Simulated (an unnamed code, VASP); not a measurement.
# Nb5O: VASP beside the unnamed code

The input INCAR:

```
SYSTEM = Nb5O
PREC = Accurate
ENCUT = 600
EDIFF = 1E-6
ISMEAR = 0
SIGMA = 0.1
LREAL = .FALSE.
LASPH = .TRUE.
NELM = 150
ALGO = Normal
ISIF = 3
LWAVE = .FALSE.
LCHARG = .FALSE.
ISPIN = 2
MAGMOM = 0 0 0 0 0 0
LORBIT = 11
LMAXMIX = 4
GGA = PE
IBRION = 2
NSW = 90
EDIFFG = -0.04
```

The input KPOINTS:

```
regular mesh
0
G
  3 3 4
  0 0 0
```

The input POSCAR:

```
Nb5O
1.0
    6.0450392700      0.0000000000      0.0000000000
   -3.0225196400      5.2351575800      0.0000000000
    0.0000000000      0.0000000000      5.4612827000
Nb O
5 1
Direct
    0.3333333300      0.6666666700      0.2926798100
    0.3333333300      0.6666666700      0.7073201900
    0.6666666700      0.3333333300      0.7073201900
    0.6666666700      0.3333333300      0.2926798100
    0.0000000000      0.0000000000      0.5000000000
    0.0000000000      0.0000000000      0.0000000000
```

Input for the unnamed code:

```yaml
crystal:
  lattice:
    - [6.04503927, 0.0, 0.0]
    - [-3.02251964, 5.23515758, 0.0]
    - [0.0, 0.0, 5.4612827]
  atoms:
    - { symbol: Nb, position: [0.33333333, 0.66666667, 0.29267981] }
    - { symbol: Nb, position: [0.33333333, 0.66666667, 0.70732019] }
    - { symbol: Nb, position: [0.66666667, 0.33333333, 0.70732019] }
    - { symbol: Nb, position: [0.66666667, 0.33333333, 0.29267981] }
    - { symbol: Nb, position: [0.0, 0.0, 0.5] }
    - { symbol: O, position: [0.0, 0.0, 0.0] }
basis:
  ecutwfc: 420
kpoints:
  mp_grid: { grid: [3, 3, 4] }
hamiltonian:
  xc: pbe
scf:
  occupations: { method: gaussian, width: 0.1 }
  lower_state_search: "off"
output:
  forces: true
  stress: true
  eigenvalues: true
  populations: true
magnetization:
  spin_polarized: true
relax:
  adjacent_minimum: "off"
  f_tol: 0.04
  max_steps: 70
  cell: { stress_tol: 0.4 }
```

Alike in both runs: task relaxation of cell and atoms; functional PBE; k mesh 3 × 3 × 4; occupations gaussian, width 0.1 eV; collinear spin.

```csv
,VASP,unnamed code
version,VASP 6.6.1,unnamed code
potentials or method,"VASP PAW PBE potentials, release 64 (Nb_sv, O), cutoff 600 eV","scalar-relativistic, plane waves, PAW"
valence electrons in the cell,71,71
```

The unnamed code gave:

| Item | Value |
| --- | --- |
| gap on the k mesh at the Fermi level, each at its own relaxed structure (eV) | none |
| relaxed volume (Å³/atom) | 16.90 |
| relaxed length of the cell vector where the two differ most in proportion (Å) | 5.260 |

Task: What did VASP give for the same quantities?

Result: gap on the k mesh at the Fermi level, each at its own relaxed structure (eV): none; relaxed volume (Å³/atom): 16.86; relaxed length of the cell vector where the two differ most in proportion (Å): 5.251.

A gap of «none» marks a metal or a gap that the smearing closes. The unnamed code's warnings: no starting moments.

The k mesh is coarse, so the values compare programs but aren't converged. Noted on VASP's run: the volume moved by over 15 %.

Wall times: PBE cell relaxation in the unnamed code, 2.1 min on one thread of Arm Neoverse V1. The times give a sense of scale, and aren't a controlled comparison. The hosts were shared, and the unnamed code was a development build.
